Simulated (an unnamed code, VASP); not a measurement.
## Two plane-wave programs on CoIrC4N4

```
CELL_PARAMETERS angstrom
5.79584 0.00000 0.00000
0.00000 5.79584 0.00000
0.00000 0.00000 5.79584
ATOMIC_POSITIONS crystal
Co 0.00000 0.00000 0.00000
Ir 0.50000 0.50000 0.50000
C 0.18619 0.18619 0.18619
C 0.18619 0.81381 0.81381
C 0.81381 0.18619 0.81381
C 0.81381 0.81381 0.18619
N 0.30419 0.30419 0.30419
N 0.30419 0.69581 0.69581
N 0.69581 0.30419 0.69581
N 0.69581 0.69581 0.30419
```

Alike in both runs: functional PBE; k mesh 4 × 4 × 4; occupations gaussian, width 0.1 eV; collinear spin.

The unnamed code relaxed the structure, and its values are those at the end. VASP's run is a single point on that final structure, the one shown.

|  | VASP | unnamed code |
| --- | --- | --- |
| version | VASP 6.6.1 | unnamed code |
| potentials or method | VASP PAW PBE potentials, release 64 (Co, Ir, C, N) | scalar-relativistic, plane waves, PAW |
| plane-wave cutoff (eV) | 600 | 420 |
| valence electrons in the cell | 54 | 70 |

The unnamed code gave:

- gap on the k mesh at the Fermi level (eV): 0.45
- least direct gap on the mesh (eV): 0.67
- pressure (GPa): -0.1
- rms of the force components (eV/Å): 0.007
- net moment per atom (μB): 0.00
- size of the moment on the site where the two differ most (μB): 0.88

Task: Estimate VASP's values.

Result: gap on the k mesh at the Fermi level (eV): 0.46; least direct gap on the mesh (eV): 0.67; pressure (GPa): 0.3; rms of the force components (eV/Å): 0.107; net moment per atom (μB): 0.00; size of the moment on the site where the two differ most (μB): 1.41.

Site moments also hang on the region over which each program counts them. VASP's potentials hold 54 valence electrons a cell and the unnamed code's 70, so a difference there can come from the potentials and not from the codes. The unnamed code's warnings: seeded moment not kept.

Neither program's run includes spin-orbit coupling. Noted on VASP's run: the standard files for N, O and F lose accuracy on very short bonds.

How long it took:

- unnamed code: 57 s of wall time on 1 thread of an Intel Xeon 6975P-C (Granite Rapids), started by `dft run input.yaml --threads 1 --pin off --max-ram 2560MiB --backend cpu --events-out ev --progress --plain --runs-dir out`.

Each time is that of a single run on a shared host, so it is rough. The unnamed code's time covers its whole relaxation, of 5 steps. The unnamed code was a development build.
